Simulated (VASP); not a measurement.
## Re: electric field gradients with PBE

Crystal: Re.

```
Re
1.0
    -1.52551    1.52551    1.52551
     1.52551   -1.52551    1.52551
     1.52551    1.52551   -1.52551
Re
1
Cartesian
  0.0000 0.0000 0.0000
```

This cell differs from its parent crystal: volume scaled by 0.9405.

```
Program                : VASP 6.6.1
Task                   : electric field gradients
Functional             : PBE
Potentials or basis    : VASP PAW PBE potentials, release 64 (Re)
Cutoff                 : 520 eV
k mesh                 : 15 × 15 × 15
Occupations            : fermi-dirac, width 0.05 eV
Spin                   : no spin polarisation
Dipole correction      : no
Further INCAR settings : ALGO = Normal; EDIFF = 1e-08; NBANDS = 10
```

The pressure is 24.8 GPa.

Levels at points of the mesh, in eV from the Fermi level:
```csv
k point,band 1,band 2,band 3,band 4,band 5,band 6
"(0.00, 0.00, 0.00)",-11.07,-2.85,-2.85,-2.85,0.80,0.80
```

Run time: 7.7 s on 1 thread of Intel(R) Xeon(R) 6975P-C (Granite Rapids), with other jobs on the host, peak memory 0.13 GiB.

Caveat: without QUAD_EFG the Cq values of the log hold for a quadrupole moment of 1 mb, not for the nuclei; spin-orbit coupling is left out, which moves the levels of the heavy elements.
